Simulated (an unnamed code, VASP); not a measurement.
# One calculation of Mo, two programs

Contents of INCAR:

```
PREC     = Accurate       # precision mode
ENCUT    = 500            # plane-wave cutoff, eV
EDIFF    = 1E-6           # SCF threshold, eV
ISMEAR   = -1             # smearing method
SIGMA    = 0.03           # smearing width, eV
LREAL    = False          # projectors in reciprocal space
LASPH    = True           # aspherical terms in the spheres
NELM     = 120            # most SCF steps
ALGO     = Normal         # electronic algorithm
ISIF     = 2              # what is computed and relaxed
LWAVE    = False          # write WAVECAR
LCHARG   = False          # write CHGCAR
NBANDS   = 13             # bands
GGA_COMPAT= False
```

File KPOINTS:

```
Automatic mesh
0
Gamma
  16 16 16
```

File POSCAR:

```
Mo
1.0
   -1.5800313575      1.5800313575      1.5800313575
    1.5800313575     -1.5800313575      1.5800313575
    1.5800313575      1.5800313575     -1.5800313575
Mo
1
Direct
    0.0000000000      0.0000000000      0.0000000000
```

Input for the unnamed code:

```yaml
crystal:
  lattice:
    - [-1.5800313575, 1.5800313575, 1.5800313575]
    - [1.5800313575, -1.5800313575, 1.5800313575]
    - [1.5800313575, 1.5800313575, -1.5800313575]
  atoms:
    - { symbol: Mo, position: [0.0, 0.0, 0.0] }
kpoints:
  mp_grid: { grid: [16, 16, 16] }
  band_path:
    path:
      - [0.0, 0.0, 0.0]
      - [0.5, -0.5, 0.5]
      - [0.0, 0.0, 0.5]
      - [0.0, 0.0, 0.0]
      - [0.25, 0.25, 0.25]
      - [0.5, -0.5, 0.5]
      - [0.25, 0.25, 0.25]
      - [0.0, 0.0, 0.5]
    npoints: 5
scf:
  occupations: { method: fermi_dirac, width: 0.03 }
hamiltonian:
  xc: lda
  pseudopotentials: { kind: all_electron, lapw: { basis_error: 0.0005 } }
output:
  forces: true
  stress: true
  eigenvalues: true
```

Alike in both runs: task single point; functional LDA; k mesh 16 × 16 × 16; occupations fermi-dirac, width 0.03 eV; no spin polarisation.

```csv
,VASP,unnamed code
version,VASP 6.6.1,unnamed code
potentials or method,"VASP PAW LDA potentials, release 64 (Mo_sv), cutoff 500 eV","all-electron LAPW, scalar-relativistic"
```

The unnamed code gave:

```
pressure (GPa) : -12.4
```

Problem. What did VASP give for the same quantities?

Solution. Pressure (GPa): -11.5.

LDA's correlation is that of Perdew and Zunger in VASP and of Perdew and Wang (1992) in the unnamed code. The unnamed code ran all-electron here, and VASP with PAW potentials.

How long it took:

- unnamed code: 14 s of wall time on 1 thread of an Arm Neoverse V2, started by `dft run input.yaml --threads 1 --pin off --max-ram 2048MiB --backend cpu --events-out ev --progress --plain --runs-dir out`.

Each run was timed once on a host shared with other jobs, which can slow it. A run may also have computed things that aren't shown. The unnamed code was a development build. These times show the scale of the cost.
